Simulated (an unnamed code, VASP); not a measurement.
# One calculation of Ga2O3, two programs

```
Ga O
1.0
     2.52894    1.46008    4.54125
    -2.52894    1.46008    4.54125
     0.00000   -2.92017    4.54125
Ga O
4 6
Direct
  0.35586 0.35586 0.35586
  0.14414 0.14414 0.14414
  0.64414 0.64414 0.64414
  0.85586 0.85586 0.85586
  0.55310 0.94690 0.25000
  0.25000 0.55310 0.94690
  0.94690 0.25000 0.55310
  0.44690 0.05310 0.75000
  0.75000 0.44690 0.05310
  0.05310 0.75000 0.44690
```

Alike in both runs: functional PBE; k mesh 6 × 6 × 6; occupations gaussian, width 0.02 eV; no spin polarisation.

The unnamed code relaxed the structure, and its values are those at the end. VASP's run is a single point on that final structure, the one shown.

```csv
,VASP,unnamed code
version,VASP 6.6.1,unnamed code
potentials or method,"VASP PAW PBE potentials, release 64 (Ga_d, O)","scalar-relativistic, plane waves, PAW"
plane-wave cutoff (eV),600,600
valence electrons in the cell,88,88
```

|  | VASP | unnamed code | unnamed code less VASP |
| --- | --- | --- | --- |
| gap on the k mesh at the Fermi level (eV) | 2.39 | 2.41 | +0.015 |
| least direct gap on the mesh (eV) | 2.62 | 2.64 | +0.015 |
| pressure (GPa) | 0.7 | 0.0 | -0.69 |
| rms of the force components (eV/Å) | 0.004 | 0.000 | -0.0036 |

How long it took:

- unnamed code: 14 s of wall time on 4 threads of an Intel Xeon 6975P-C (Granite Rapids), started by `dft run input.yaml --threads 4 --pin off --max-ram 12288MiB --backend cpu --events-out ev --progress --plain --runs-dir out`.

Each time is that of a single run on a host shared with other jobs, which can slow it. The unnamed code's time covers its whole relaxation, of 7 steps. The unnamed code was a development build.
